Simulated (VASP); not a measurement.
Crystal: Si.

```
Si
1.0
     0.00000    2.67062    2.61773
     2.67062    0.00000    2.61773
     2.67062    2.67062    0.00000
Si
2
Direct
  0.00000 0.00000 0.00000
  0.25000 0.25000 0.25000
```

| Quantity | Value |
| --- | --- |
| Program | VASP 6.6.1 |
| Task | relaxation of cell and atoms |
| Functional | PBE0 |
| Potentials or basis | VASP PAW PBE potentials, release 64 (Si) |
| Cutoff | 500 eV |
| k mesh | 3 × 3 × 3 |
| Occupations | gaussian, width 0.01 eV |
| Spin | no spin polarisation |

At the start: pressure 10.4 GPa; volume 18.67 Å³/atom.

Where does the relaxation end?

Over 6 steps the energy falls by 53.2 meV/atom and the volume is 20.37 Å³/atom (+9.1 %); space group I4_1/amd (No. 141, to 0.1 Å) before, Fd-3m (No. 227, to 0.1 Å).

Step by step:
| step | energy change (eV) | largest force (eV/Å) | pressure (GPa) | volume (Å³) |
| --- | --- | --- | --- | --- |
| 1 | 0.0000 | 0.0000 | 10.37 | 37.34 |
| 2 | -0.0251 | 0.0000 | -6.87 | 44.26 |
| 3 | -0.1045 | 0.0000 | -0.16 | 40.82 |
| 4 | -0.1045 | 0.0000 | 0.01 | 40.75 |
| 5 | -0.1061 | 0.0000 | 0.05 | 40.74 |
| 6 | -0.1064 | 0.0000 | 0.07 | 40.73 |

Final structure:
```xyz
2
Lattice="0.0000 2.7308 2.7311 2.7308 0.0000 2.7311 2.7308 2.7308 0.0000" Properties=species:S:1:pos:R:3 pbc="T T T"
Si    0.0000    0.0000    0.0000
Si    1.3654    1.3654    1.3655
```

Caveat: the k points lie up to 0.66 Å⁻¹ apart in the final cell; the PAW data sets were made with another functional, which shifts forces and pressure a little.

Cost: the PBE0 cell relaxation behind this (2 atoms in its input) needed 3.2 min of wall time on one MPI rank of AMD EPYC (Zen 3). Command: `mpirun -np 1 vasp_std > vasp.out`. The host was shared with other jobs, which can slow a run.
